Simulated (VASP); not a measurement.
Input of a VASP 6.6.1 run:

File INCAR:

```
SYSTEM = NbC
  ALGO = Normal
  EDIFF = 1E-6
  ENCUT = 600
  GGA = PS
  GGA_COMPAT = .False.
  ISIF = 2
  ISMEAR = -1
  LASPH = .True.
  LCHARG = .True.
  LELF = .True.
  LREAL = .False.
  LVHAR = .True.
  LWAVE = .False.
  NBANDS = 16
  NELM = 120
  PREC = Accurate
  SIGMA = 0.05
```

The input KPOINTS:

```
k-points
0
Gamma
  10 10 10
  0 0 0
```

The input POSCAR:

```
NbC
1.0
    0.0000000000      2.2493487756      2.2493487756
    2.2493487756      0.0000000000      2.2493487756
    2.2493487756      2.2493487756      0.0000000000
Nb C
1 1
Direct
    0.0000000000      0.0000000000      0.0000000000
    0.5000000000      0.5000000000      0.5000000000
```

Potentials or basis: VASP PAW PBE potentials, release 64 (Nb_sv, C).

Run with:

```bash
$ cat potpaw_PBE.64/Nb_sv/POTCAR potpaw_PBE.64/C/POTCAR > POTCAR
$ mpirun -np 1 vasp_std > vasp.out
```

(1) Estimate the pressure.

## Answers

(1) -10.4 GPa.

Caveat: the PAW data sets were made with another functional, which shifts forces and pressure a little.

Timing: the PBEsol single point behind this (2 atoms in its input) took 25 s (wall time) on one MPI rank of Intel Xeon Platinum 8375C (Ice Lake). The host was shared with other jobs, which can slow a run.
